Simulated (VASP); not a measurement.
# K (Im-3m) in VASP: single point with r2SCAN0

Aim: the single point of K with r2SCAN0.

Program: VASP 6.6.1. These are calculated values, not measurements. Logs are shortened: lines on timing, memory, paths and dates and some standing lists are left out, and cuts for length are marked.

**1. The cell of the first run**

Symmetry: Im-3m, No. 229, cubic system. Conventional cell: a = 5.340 Å, b = 5.340 Å, c = 5.340 Å, α = 90.00°, β = 90.00°, γ = 90.00°.

**2. Single point, r2SCAN0**

POSCAR

```
K
1.0
   -2.6699464796      2.6699464796      2.6699464796
    2.6699464796     -2.6699464796      2.6699464796
    2.6699464796      2.6699464796     -2.6699464796
K
1
Direct
    0.0000000000      0.0000000000      0.0000000000
```

INCAR.step1

```
PREC = Accurate ; ENCUT = 440
EDIFF = 1E-5 ; ISMEAR = -1
SIGMA = 0.1 ; LREAL = False
LASPH = True ; NELM = 120
ALGO = Normal ; ISIF = 2
LWAVE = True ; LCHARG = False
GGA = PE ; NBANDS = 10
GGA_COMPAT = False
```

INCAR.step2

```
PREC = Accurate ; ENCUT = 440
EDIFF = 1E-6 ; ISMEAR = -1
SIGMA = 0.1 ; LREAL = False
LASPH = True ; NELM = 120
ALGO = Normal ; ISIF = 2
LWAVE = False ; LCHARG = False
METAGGA = R2SCAN ; LHFCALC = True
AEXX = 0.25 ; LMIXTAU = True
PRECFOCK = Normal ; ISTART = 1
NBANDS = 10 ; GGA_COMPAT = False
```

KPOINTS

```
Automatic mesh
0
Gamma
  4 4 4
```

Potentials or basis: VASP PAW PBE potentials, release 64 (K_sv).

Launch:

```bash
$ cat potpaw_PBE.64/K_sv/POTCAR > POTCAR
$ cp INCAR.step1 INCAR
$ mpirun -np 1 vasp_std > vasp.out
$ cp INCAR.step2 INCAR
$ mpirun -np 1 vasp_std > vasp.out
```

OUTCAR:

```text
PREC = Accurate
   ENCUT = 440
   EDIFF = 1E-6
   ISMEAR = -1
   LREAL = False
   LASPH = True
   NELM = 120
   ISIF = 2
   METAGGA = R2SCAN
   LHFCALC = True
   AEXX = 0.25
   PRECFOCK = Normal
   ISTART = 1

 ion  position               nearest neighbor table
   1  0.000  0.000  0.000-

  LATTYP: Found a body centered cubic cell.
 ALAT       =     5.3398929592

  Lattice vectors:

 A1 = (  -2.6699464796,   2.6699464796,   2.6699464796)
 A2 = (   2.6699464796,  -2.6699464796,   2.6699464796)
 A3 = (   2.6699464796,   2.6699464796,  -2.6699464796)

Analysis of symmetry for initial positions (statically):
=====================================================================
 Subroutine PRICEL returns:
 Original cell was already a primitive cell.

 Routine SETGRP: Setting up the symmetry group for a
 body centered cubic supercell.

 Subroutine GETGRP returns: Found 48 space group operations
 (whereof 48 operations were pure point group operations)
 out of a pool of 48 trial point group operations.

The static configuration has the point symmetry O_h .

Analysis of symmetry for dynamics (positions and initial velocities):
=====================================================================
 Subroutine PRICEL returns:
 Original cell was already a primitive cell.

 Routine SETGRP: Setting up the symmetry group for a
 body centered cubic supercell.

 Subroutine GETGRP returns: Found 48 space group operations
 (whereof 48 operations were pure point group operations)
 out of a pool of 48 trial point group operations.

The dynamic configuration has the point symmetry O_h .

 Subroutine INISYM returns: Found 48 space group operations
 (whereof 48 operations are pure point group operations),
 and found     1 'primitive' translations

----------------------------------------------------------------------------------------

                                     Primitive cell

  volume of cell :      76.1321

  direct lattice vectors                    reciprocal lattice vectors
    -2.669946480  2.669946480  2.669946480     0.000000000  0.187269671  0.187269671
     2.669946480 -2.669946480  2.669946480     0.187269671  0.000000000  0.187269671
     2.669946480  2.669946480 -2.669946480     0.187269671  0.187269671  0.000000000

  length of vectors
[... 73 lines left out ...]
   PSTRESS=    0.0 pullay stress
   NELECT =       9.0000    total number of electrons
   NUPDOWN=      -1.0000    fix difference up-down
   EMIN   =  10.00;   EMAX   =-10.00  energy-range for DOS
   EFERMI =   0.00;   METHOD = LEGACY
   ISMEAR =    -1;   SIGMA  =   0.10  broadening in eV -4-tet -1-fermi 0-gaus
   EFERMI_NEDOS =   21; number of points for ismear=-14 and -15
   IALGO  =     38    algorithm
   IMIX   =      1    mixing-type and parameters
     AMIX     =   0.40;   BMIX     =  1.00
     AMIX_MAG =   1.60;   BMIX_MAG =  1.00
  volume/ion in A,a.u.               =      76.13       513.76
  Fermi-wavevector in a.u.,A,eV,Ry     =   0.803464  1.518327  8.783302  0.645554
  Thomas-Fermi vector in A             =   1.911336
   LORBIT       =      0    0 simple, 1 ext, 2 COOP (PROOUT), +10 PAW based schemes
   METAGGA = R2SCAN    functional components
   LHFCALC =     T    Hartree Fock is set to
   PRECFOCK=normal    Normal, Fast or Accurate (Low or Medium for compatibility)
   ENCUT4O =  -1.0   cutoff for four orbital integrals eV
   NKREDX  =     1    reduce k-point grid by
   NKREDY  =     1    reduce k-point grid by
   NKREDZ  =     1    reduce k-point grid by
   AEXX    =    0.2500 exact exchange contribution
   HFSCREEN=    0.0000 screening length (either q_TF or 0.3 A-1)
   HFSCREENC=   0.0000 screening length for correlation (either q_TF or 0.3 A-1)
   ENCUTFOCK=  -1.0 apply spherical cutoff to Coloumb kernel
   IVDW    =     0    specifies the selected vdW correction
   LEPSILON=     F    determine dielectric tensor
   LRPA    =     F    only Hartree local field effects (RPA)
 non-spin polarized calculation
  energy-cutoff  :      440.00
  volume of cell :       76.13
 maximum number of plane-waves:      1638
  NGX = 24; NGY = 24; NGZ = 24

 number of electron       8.9999997 magnetization

 Free energy of the ion-electron system (eV)
  ---------------------------------------------------
  ext. energy  EPLUGINS =         0.00000000
  ---------------------------------------------------
  free energy    TOTEN  =        -4.92798820 eV

  energy without entropy =       -4.87624098  energy(sigma->0) =       -4.90211459

 E-fermi :  -0.1928     XC(G=0):  -4.5936

 val. band max:       -0.2095174247   @ k =   0.2500   0.2500   0.0000
 cond. band min:       0.8074336200   @ k =   0.5000   0.0000   0.0000
 fundamental gap:      1.0169510447
 Fermi energy:        -0.1928183777

 k-point     1 :       0.0000    0.0000    0.0000
  band No.  band energies     occupation
      1     -36.7406      2.00000
      2     -18.3120      2.00000
      3     -18.3120      2.00000
      4     -18.3120      2.00000
      5      -3.1436      2.00000
      6       5.3925      0.00000
      7       5.3925      0.00000
      8       5.3925      0.00000
      9       6.3754      0.00000
     10       6.3754      0.00000
[... 79 lines left out ...]
 k-point     8 :       0.5000    0.5000    0.5000
  band No.  band energies     occupation
      1     -36.7342      2.00000
      2     -18.3559      2.00000
      3     -18.3559      2.00000
      4     -18.3559      2.00000
      5       2.2741      0.00000
      6       2.2741      0.00000
      7       4.0170      0.00000
      8       4.0170      0.00000
      9       4.0170      0.00000
     10       6.5642      0.00000

------------------------ aborting loop because EDIFF is reached ----------------------------------------

  FORCE on cell =-STRESS in cart. coord.  units (eV):
  Direction    XX          YY          ZZ          XY          YZ          ZX
  --------------------------------------------------------------------------------------
  -------------------------------------------------------------------------------------
  Total        0.0680845      0.0680845      0.0680845     -0.0000000      0.0000000     -0.0000000
  in kB        1.4328191      1.4328191      1.4328191     -0.0000000      0.0000000     -0.0000000
  external PRESSURE =       1.4328191 kB  Pullay stress =       0.0000000 kB

 VOLUME and BASIS-vectors are now :
 -----------------------------------------------------------------------------
  energy-cutoff  :      440.00
  volume of cell :       76.13
      direct lattice vectors                 reciprocal lattice vectors
    -2.669946480  2.669946480  2.669946480     0.000000000  0.187269671  0.187269671
     2.669946480 -2.669946480  2.669946480     0.187269671  0.000000000  0.187269671
     2.669946480  2.669946480 -2.669946480     0.187269671  0.187269671  0.000000000

 POSITION                                       TOTAL-FORCE (eV/Angst)
 -----------------------------------------------------------------------------------
      0.00000      0.00000      0.00000         0.000000     -0.000000      0.000000
 -----------------------------------------------------------------------------------
    total drift:                                0.000000     -0.000000      0.000000

  FREE ENERGIE OF THE ION-ELECTRON SYSTEM (eV)
  ---------------------------------------------------
  free  energy   TOTEN  =        -4.9279882030 eV

  energy  without entropy=       -4.8762409819  energy(sigma->0) =       -4.90211459
```

OUTCAR.step1:

```text
PREC = Accurate
   ENCUT = 440
   EDIFF = 1E-5
   ISMEAR = -1
   LREAL = False
[... 300 lines left out ...]

 POSITION                                       TOTAL-FORCE (eV/Angst)
 -----------------------------------------------------------------------------------
      0.00000      0.00000      0.00000         0.000000     -0.000000     -0.000000
 -----------------------------------------------------------------------------------
    total drift:                                0.000000      0.000000     -0.000000

  FREE ENERGIE OF THE ION-ELECTRON SYSTEM (eV)
  ---------------------------------------------------
  free  energy   TOTEN  =        -1.0206377474 eV

  energy  without entropy=       -0.9675119083  energy(sigma->0) =       -0.99407483
```

Run time: 71 s. Hardware: 1 thread of Intel Xeon 8481C, shared host; peak memory 0.19 GiB.

Results:

```yaml
Free_energy: -4.9280 eV
Pressure: 0.1 GPa
Band_gap_on_the_k_mesh: zero (an odd number of electrons rules out a gap without spin polarisation)
```

Levels at points of the mesh, in eV from the Fermi level:
```
           k point  band 1  band 2  band 3  band 4  band 5  band 6  band 7  band 8  band 9
(0.00, 0.00, 0.00)  -36.55  -18.12  -18.12  -18.12   -2.95    5.59    5.59    5.59    6.57
(0.50, 0.00, 0.00)  -36.54  -18.18  -18.14  -18.12    1.00    1.02    4.24    6.17    6.83
(0.50, 0.50, 0.50)  -36.54  -18.16  -18.16  -18.16    2.47    2.47    4.21    4.21    4.21
```

Caveat: the k points lie up to 0.42 Å⁻¹ apart, too coarse for converged energies and pressures of a metal; the PAW data sets were made with another functional, which shifts forces and pressure a little.

The gap in the log of VASP goes by the Fermi energy; the results here count the filled bands.